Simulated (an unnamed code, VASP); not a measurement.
## SiO2 in VASP and in the unnamed code

```
Si O
1.0
     5.02257    0.00000    0.00000
     0.00000    5.02257    0.00000
     0.00000    0.00000    6.98148
Si O
4 8
Direct
  0.20390 0.20390 0.00000
  0.29610 0.70390 0.75000
  0.70390 0.29610 0.25000
  0.79610 0.79610 0.50000
  0.59669 0.74057 0.67563
  0.40331 0.25943 0.17563
  0.74057 0.59669 0.32437
  0.24057 0.90331 0.92563
  0.25943 0.40331 0.82437
  0.09669 0.75943 0.57437
  0.90331 0.24057 0.07437
  0.75943 0.09669 0.42563
```

Change from the starting cell: equal strain along all axes, cell held, atoms relaxed: +1.5 %.

Alike in both runs: functional LDA; k mesh 6 × 6 × 4; occupations gaussian, width 0.02 eV; no spin polarisation.

The unnamed code relaxed the structure, and its values are those at the end. VASP's run is a single point on that final structure, the one shown.

```csv
,VASP,unnamed code
version,VASP 6.6.1,unnamed code
potentials or method,"VASP PAW LDA potentials, release 64 (Si, O)","scalar-relativistic, plane waves, PAW"
plane-wave cutoff (eV),520,420
valence electrons in the cell,64,64
```

|  | VASP | unnamed code | unnamed code less VASP |
| --- | --- | --- | --- |
| gap on the k mesh at the Fermi level (eV) | 5.47 | 5.47 | 0.000 |
| least direct gap on the mesh (eV) | 5.47 | 5.47 | 0.000 |
| pressure (GPa) | 0.0 | -0.5 | -0.55 |
| rms of the force components (eV/Å) | 0.013 | 0.004 | -0.0087 |

LDA's correlation is that of Perdew and Zunger in VASP and of Perdew and Wang (1992) in the unnamed code. The unnamed code's warnings: stress scf threshold loose.

Cost of the runs:

- unnamed code: 22 s of wall time on 2 threads of a virtual AMD Turin (Zen 5), started by `dft run input.yaml --threads 2 --pin off --max-ram 5120MiB --backend cpu --events-out ev --progress --plain --runs-dir out`.

Each run was timed once on a shared host, so it is rough. The unnamed code's time covers its whole relaxation, of 5 steps. The unnamed code was a development build.
